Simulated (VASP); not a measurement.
# B16N15 (a cell with a defect) in VASP: notebook

The runs below take B16N15 (a cell with a defect) through single point, relaxation of the atoms, with r2SCANh, PBE.

All numbers are computed with VASP 6.6.1; they aren't measurements. Logs are shortened: lines on timing, memory, paths and dates and some standing lists are left out, and cuts for length are marked.

## (1) The cell of the first run

The cell holds a defect, 31 atoms: a = 6.277 Å, b = 6.277 Å, c = 6.277 Å, α = 109.47°, β = 109.47°, γ = 109.47°.

## (2) Single point, r2SCANh, collinear spin

Contents of POSCAR:

```
B16N15
1.0
   -3.6241103800      3.6241103800     -3.6241103800
    3.6241103800      3.6241103800      3.6241103800
    3.6241103800     -3.6241103800     -3.6241103800
B N
16 15
Direct
   -0.0029882200     -0.0004730000     -0.0182731000
    0.0019817600      0.2537973100      0.7503340000
   -0.0057484400      0.4973916600      0.4990257300
   -0.0007664000      0.7337691100      0.2496880900
    0.2489464500     -0.0004575100      0.7416426300
    0.2649834900      0.2652621300      0.5154761500
    0.2485257200      0.4974219100      0.2447450500
    0.2455880600      0.7452275900     -0.0018021900
    0.4911093900     -0.0004838200      0.4994070800
    0.4998803200      0.2538008500      0.2524923000
    0.4963725000      0.5016387700      0.0011325800
    0.5050794500      0.7573156200      0.7555927000
    0.7312744200     -0.0004893000      0.2475243600
    0.7472942300      0.2417307700     -0.0021979900
    0.7506424600      0.5016213600      0.7468602100
    0.7476944400      0.7452547900      0.4960748300
    0.4940821900      0.2467774700      0.4967607400
   -0.0027704400      0.2473544800      0.0004731500
   -0.0018793200      0.4995043400      0.7485988100
   -0.0009841900      0.7522679300      0.4973180000
    0.2466328200     -0.0004828100      0.0017719700
    0.2462887000      0.2467976200      0.7445857000
    0.2449475200      0.4948762600      0.4954568500
    0.2468105900      0.7522377600      0.2494688300
    0.4981024500     -0.0004692300      0.7486177100
    0.4981174500      0.4995363100      0.2486100900
    0.5021466300      0.7516985000     -0.0000921600
    0.7512572200     -0.0004721200      0.4971028200
    0.7499738900      0.2473360400      0.2477346300
    0.7495992200      0.5041514000      0.0000855200
    0.7493967000      0.7516953800      0.7526408300
```

Contents of INCAR.step1:

```
  PREC = Accurate
  ENCUT = 580
  EDIFF = 1E-5
  ISMEAR = -1
  SIGMA = 0.01
  LREAL = Auto
  LASPH = True
  NELM = 200
  ALGO = Normal
  ISIF = 2
  LWAVE = True
  LCHARG = False
  ISPIN = 2
  MAGMOM = 0.01 0.01 0.01 0.01 0.02 0.01 0.01 0.01 0.02 0.01 0.01 0.02 0.01 0.02 0.01 0.01 0 0 -0.01 0 0.03 0 0.03 0 -0.01 -0.01 0 0.03 0 0.03 0
  LORBIT = 11
  NUPDOWN = 1.0
  GGA = PE
  NBANDS = 86
  GGA_COMPAT = False
```

Contents of INCAR.step2:

```
  PREC = Accurate
  ENCUT = 580
  EDIFF = 1E-6
  ISMEAR = -1
  SIGMA = 0.01
  LREAL = Auto
  LASPH = True
  NELM = 200
  ALGO = Normal
  ISIF = 2
  LWAVE = False
  LCHARG = False
  ISPIN = 2
  MAGMOM = 0.01 0.01 0.01 0.01 0.02 0.01 0.01 0.01 0.02 0.01 0.01 0.02 0.01 0.02 0.01 0.01 0 0 -0.01 0 0.03 0 0.03 0 -0.01 -0.01 0 0.03 0 0.03 0
  LORBIT = 11
  NUPDOWN = 1.0
  METAGGA = R2SCAN
  LHFCALC = True
  AEXX = 0.1
  LMIXTAU = True
  PRECFOCK = Fast
  ISTART = 1
  NBANDS = 86
  GGA_COMPAT = False
```

Contents of KPOINTS:

```
regular mesh
0
Gamma
  1 1 1
```

Potentials or basis: VASP PAW PBE potentials, release 64 (B, N).

On the command line:

```console
cat potpaw_PBE.64/B/POTCAR potpaw_PBE.64/N/POTCAR > POTCAR
cp INCAR.step1 INCAR
mpirun -np 1 vasp_gam > vasp.out
cp INCAR.step2 INCAR
mpirun -np 1 vasp_gam > vasp.out
```

OUTCAR:

```text
PREC = Accurate
   ENCUT = 580
   EDIFF = 1E-6
   ISMEAR = -1
   LREAL = Auto
   LASPH = True
   NELM = 200
   ISIF = 2
   ISPIN = 2
   LORBIT = 11
   NUPDOWN = 1.0
   METAGGA = R2SCAN
   LHFCALC = True
   AEXX = 0.1
   PRECFOCK = Fast
   ISTART = 1

 ion  position               nearest neighbor table
   1  0.997  1.000  0.982-  18 1.52  31 1.52  21 1.53
   2  0.002  0.254  0.750-  19 1.55  22 1.56  28 1.59  18 1.59
   3  0.994  0.497  0.499-  19 1.55  29 1.56  23 1.59  20 1.59
   4  0.999  0.734  0.250-  24 1.52  20 1.52  30 1.53
   5  0.249  1.000  0.742-  25 1.55  22 1.55  20 1.55  21 1.64
   6  0.265  0.265  0.515-  22 1.52  17 1.52  23 1.53
   7  0.249  0.497  0.245-  26 1.55  18 1.56  23 1.59  24 1.59
   8  0.246  0.745  0.998-  19 1.55  24 1.56  21 1.59  27 1.59
   9  0.491  1.000  0.499-  25 1.55  17 1.55  24 1.55  28 1.64
  10  0.500  0.254  0.252-  26 1.55  17 1.56  21 1.59  29 1.59
  11  0.496  0.502  0.001-  26 1.55  27 1.56  30 1.59  22 1.59
  12  0.505  0.757  0.756-  25 1.55  27 1.55  31 1.55  23 1.64
  13  0.731  1.000  0.248-  27 1.52  29 1.52  28 1.53
  14  0.747  0.242  0.998-  25 1.55  18 1.55  29 1.55  30 1.64
  15  0.751  0.502  0.747-  19 1.55  31 1.56  30 1.59  17 1.59
  16  0.748  0.745  0.496-  26 1.55  20 1.56  28 1.59  31 1.59
  17  0.494  0.247  0.497-   6 1.52   9 1.55  10 1.56  15 1.59
  18  0.997  0.247  0.000-   1 1.52  14 1.55   7 1.56   2 1.59
  19  0.998  0.500  0.749-   2 1.55   3 1.55   8 1.55  15 1.55
[... 10 lines left out ...]
  30  0.750  0.504  0.000-   4 1.53  15 1.59  11 1.59  14 1.64
  31  0.749  0.752  0.753-   1 1.52  12 1.55  15 1.56  16 1.59

  LATTYP: Found a body centered cubic cell.
 ALAT       =     7.2482207600

  Lattice vectors:

 A1 = (  -3.6241103800,   3.6241103800,  -3.6241103800)
 A2 = (   3.6241103800,   3.6241103800,   3.6241103800)
 A3 = (   3.6241103800,  -3.6241103800,  -3.6241103800)

Analysis of symmetry for initial positions (statically):
=====================================================================
 Subroutine PRICEL returns:
 Original cell was already a primitive cell.

 Routine SETGRP: Setting up the symmetry group for a
 body centered cubic supercell.

 Subroutine GETGRP returns: Found  1 space group operations
 (whereof  1 operations were pure point group operations)
 out of a pool of 48 trial point group operations.

The static configuration has the point symmetry C_1 .

Analysis of symmetry for dynamics (positions and initial velocities):
=====================================================================
 Subroutine PRICEL returns:
 Original cell was already a primitive cell.

 Routine SETGRP: Setting up the symmetry group for a
 body centered cubic supercell.

 Subroutine GETGRP returns: Found  1 space group operations
 (whereof  1 operations were pure point group operations)
 out of a pool of 48 trial point group operations.

The dynamic configuration has the point symmetry C_1 .

Analysis of structural, dynamic, and magnetic symmetry:
=====================================================================
 Subroutine PRICEL returns:
 Original cell was already a primitive cell.

 Routine SETGRP: Setting up the symmetry group for a
 body centered cubic supercell.

 Subroutine GETGRP returns: Found  1 space group operations
 (whereof  1 operations were pure point group operations)
 out of a pool of 48 trial point group operations.

The overall configuration has the point symmetry C_1 .

 Subroutine INISYM returns: Found  1 space group operations
 (whereof  1 operations are pure point group operations),
 and found     1 'primitive' translations

----------------------------------------------------------------------------------------

                                     Primitive cell

  volume of cell :     190.3988

  direct lattice vectors                    reciprocal lattice vectors
    -3.624110380  3.624110380 -3.624110380     0.000000000  0.137964893 -0.137964893
     3.624110380  3.624110380  3.624110380     0.137964893  0.137964893  0.000000000
     3.624110380 -3.624110380 -3.624110380     0.137964893  0.000000000 -0.137964893

  length of vectors
[... 109 lines left out ...]
   ICHARG =      0    charge: 1-file 2-atom 10-const
   ISPIN  =      2    spin polarized calculation?
   LNONCOLLINEAR =      F non collinear calculations
   LSORBIT =      F    spin-orbit coupling
   LASPH  =      T    aspherical Exc in radial PAW
   ENCUT  =  580.0 eV  42.63 Ry    6.53 a.u.  12.33 12.33 12.33*2*pi/ulx,y,z
   NELM   =    200;   NELMIN=  2; NELMDL=  0     # of ELM steps
   EDIFF  = 0.1E-05   stopping-criterion for ELM
   LREAL  =      T    real-space projection
   EDIFFG = 0.1E-04   stopping-criterion for IOM
   NSW    =      0    number of steps for IOM
   IBRION =     -1    ionic relax: 0-MD 1-quasi-New 2-CG
   NFREE  =      0    steps in history (QN), initial steepest desc. (CG)
   ISIF   =      2    stress and relaxation
   ISYM   =      3    0-nonsym 1-usesym 2-fastsym
   POTIM  = 0.5000    time-step for ionic-motion
   TEBEG  =    0.0;   TEEND  =   0.0 temperature during run
   PSTRESS=    0.0 pullay stress
   NELECT =     123.0000    total number of electrons
   NUPDOWN=       1.0000    fix difference up-down
   EMIN   =  10.00;   EMAX   =-10.00  energy-range for DOS
   EFERMI =   0.00;   METHOD = LEGACY
   ISMEAR =    -1;   SIGMA  =   0.01  broadening in eV -4-tet -1-fermi 0-gaus
   EFERMI_NEDOS =   21; number of points for ismear=-14 and -15
   IALGO  =     38    algorithm
   IMIX   =      1    mixing-type and parameters
     AMIX     =   0.40;   BMIX     =  1.00
     AMIX_MAG =   1.60;   BMIX_MAG =  1.00
  volume/ion in A,a.u.               =       6.14        41.45
  Fermi-wavevector in a.u.,A,eV,Ry     =   1.415213  2.674365 27.250124  2.002828
  Thomas-Fermi vector in A             =   2.536675
   LORBIT       =     11    0 simple, 1 ext, 2 COOP (PROOUT), +10 PAW based schemes
   METAGGA = R2SCAN    functional components
   LHFCALC =     T    Hartree Fock is set to
   PRECFOCK=fast      Normal, Fast or Accurate (Low or Medium for compatibility)
   ENCUT4O =  -1.0   cutoff for four orbital integrals eV
   NKREDX  =     1    reduce k-point grid by
   NKREDY  =     1    reduce k-point grid by
   NKREDZ  =     1    reduce k-point grid by
   AEXX    =    0.1000 exact exchange contribution
   HFSCREEN=    0.0000 screening length (either q_TF or 0.3 A-1)
   HFSCREENC=   0.0000 screening length for correlation (either q_TF or 0.3 A-1)
   ENCUTFOCK=  -1.0 apply spherical cutoff to Coloumb kernel
   IVDW    =     0    specifies the selected vdW correction
   LEPSILON=     F    determine dielectric tensor
   LRPA    =     F    only Hartree local field effects (RPA)
 spin polarized calculation
  energy-cutoff  :      580.00
  volume of cell :      190.40
 maximum number of plane-waves:      3026
 NGX is ok and might be reduce to    50

 number of electron     122.9999993 magnetization       1.0000000

 Free energy of the ion-electron system (eV)
  ---------------------------------------------------
  ext. energy  EPLUGINS =         0.00000000
  ---------------------------------------------------
  free energy    TOTEN  =      -309.10294657 eV

  energy without entropy =     -309.10294657  energy(sigma->0) =     -309.10294657

 E-fermi :   6.1610     XC(G=0): -12.2254

 val. band max:       10.9662770798   @ k =   0.0000   0.0000   0.0000
 cond. band min:      12.3126799113   @ k =   0.0000   0.0000   0.0000
 fundamental gap:      1.3464028315
 Fermi energy:        11.2054692528

 spin component 1

 k-point     1 :       0.0000    0.0000    0.0000
  band No.  band energies     occupation
      1     -15.4240      1.00000
      2     -11.9411      1.00000
      3     -11.9256      1.00000
      4     -11.9248      1.00000
      5     -11.8732      1.00000
      6     -11.8604      1.00000
[... 65 lines left out ...]
     72      17.0400      0.00000
     73      17.1489      0.00000
 Fermi energy:         6.1610269626

 spin component 2

 k-point     1 :       0.0000    0.0000    0.0000
  band No.  band energies     occupation
      1     -15.3492      1.00000
      2     -11.9001      1.00000
      3     -11.8992      1.00000
      4     -11.8731      1.00000
      5     -11.8080      1.00000
      6     -11.8073      1.00000
[... 65 lines left out ...]
     72      17.1274      0.00000
     73      17.2324      0.00000
 [bands above 73 left out]

------------------------ aborting loop because EDIFF is reached ----------------------------------------

  FORCE on cell =-STRESS in cart. coord.  units (eV):
  Direction    XX          YY          ZZ          XY          YZ          ZX
  --------------------------------------------------------------------------------------
  -------------------------------------------------------------------------------------
  Total       -5.8979417     -5.8897598     -8.9211291     -0.0054377      0.0025438     -0.0043685
  in kB      -49.6302904    -49.5614410    -75.0699563     -0.0457578      0.0214061     -0.0367602
  external PRESSURE =     -58.0872292 kB  Pullay stress =       0.0000000 kB

 VOLUME and BASIS-vectors are now :
 -----------------------------------------------------------------------------
  energy-cutoff  :      580.00
  volume of cell :      190.40
      direct lattice vectors                 reciprocal lattice vectors
    -3.624110380  3.624110380 -3.624110380     0.000000000  0.137964893 -0.137964893
     3.624110380  3.624110380  3.624110380     0.137964893  0.137964893  0.000000000
     3.624110380 -3.624110380 -3.624110380     0.137964893  0.000000000 -0.137964893

 POSITION                                       TOTAL-FORCE (eV/Angst)
 -----------------------------------------------------------------------------------
      3.56700      3.67779     -3.54877        -0.014160      0.009714      0.020804
      3.63190     -1.79232     -1.80669         0.001218      0.014273      0.000015
      0.00785      3.59736     -3.60920         0.002029     -0.020092     -0.000613
     -0.05718      5.37570     -1.86697        -0.010168     -0.019767     -0.022823
      5.40804      1.83687      0.03245        -0.022386      0.019127      0.013244
      1.86915      0.05353     -1.86713         0.017209      0.017276     -0.018299
[... 23 lines left out ...]
     -0.88922      4.54342     -0.88984        -0.015205     -0.014366     -0.045250
      2.73598      2.71247     -2.71932        -0.004963      0.042965      0.012417
 -----------------------------------------------------------------------------------
    total drift:                                0.012105     -0.009991     -0.000244

  FREE ENERGIE OF THE ION-ELECTRON SYSTEM (eV)
  ---------------------------------------------------
  free  energy   TOTEN  =      -309.1029465707 eV

  energy  without entropy=     -309.1029465706  energy(sigma->0) =     -309.10294657

 total charge

# of ion       s       p       d       tot
------------------------------------------
    1        0.693   1.259   0.000   1.952
    2        0.668   1.313   0.000   1.981
    3        0.668   1.313   0.000   1.981
    4        0.693   1.259   0.000   1.952
    5        0.670   1.321   0.000   1.991
    6        0.693   1.259   0.000   1.952
[... 23 lines left out ...]
   30        1.239   2.748   0.000   3.987
   31        1.223   2.793   0.000   4.015
--------------------------------------------------
tot         29.204  62.567   0.000  91.771

 magnetization (x)

# of ion       s       p       d       tot
------------------------------------------
    1        0.001   0.008   0.000   0.009
    2        0.002   0.018   0.000   0.020
    3        0.002   0.018   0.000   0.020
    4        0.001   0.008   0.000   0.009
    5        0.002   0.022   0.000   0.024
    6        0.001   0.008   0.000   0.009
[... 23 lines left out ...]
   30        0.025   0.001   0.000   0.026
   31        0.003  -0.008   0.000  -0.005
--------------------------------------------------
tot          0.153   0.172   0.000   0.325
```

Run time: 14 min. Hardware: 1 thread of Oxide Virtual Turin-like, shared host; peak memory 0.5 GiB.

What came out:

| Quantity | Value |
| --- | --- |
| Free energy | -309.1029 eV |
| Pressure | -5.8 GPa |
| Largest force | 0.052 eV/Å |
| Net moment | 1.00 μB per cell |
| Site moments | B +0.01, +0.02 (each value once); N -0.01, +0.03 (each value once) μB |
| Valence electrons inside the program's atomic spheres | B 1.95, 1.98, 1.99 (each value once); N 4.02, 4.01, 4.03, 3.99 (each value once) |

Forces on the atoms (eV/Å):
```
B   -0.014  0.010  0.021
B    0.001  0.014  0.000
B    0.002 -0.020 -0.001
B   -0.010 -0.020 -0.023
B   -0.022  0.019  0.013
B    0.017  0.017 -0.018
B   -0.018 -0.001 -0.007
B   -0.001 -0.010  0.005
B    0.026 -0.025  0.010
B    0.014  0.004  0.007
B    0.022 -0.003 -0.003
B    0.019  0.023 -0.013
B    0.015 -0.012  0.026
B   -0.023 -0.022 -0.014
B   -0.001  0.019 -0.003
B   -0.018  0.001  0.001
N    0.039  0.006 -0.010
N   -0.045  0.005  0.014
N    0.003  0.000  0.001
N   -0.042 -0.004 -0.010
N   -0.016  0.017  0.046
N    0.005  0.037 -0.010
N    0.013  0.018 -0.047
N   -0.002 -0.039 -0.013
N   -0.005  0.002 -0.002
N   -0.002 -0.002 -0.002
N    0.040 -0.002  0.012
N    0.017 -0.018  0.038
N    0.003 -0.040  0.014
N   -0.015 -0.014 -0.045
N   -0.005  0.043  0.012
```

Caveat: the k points lie up to 1.23 Å⁻¹ apart, too coarse for converged energies, forces and pressures; the PAW data sets were made with another functional, which shifts forces and pressure a little; the total moment is fixed, so each spin has its own Fermi level and the state may be an excited one.

(Continued in part 2 of 2.)
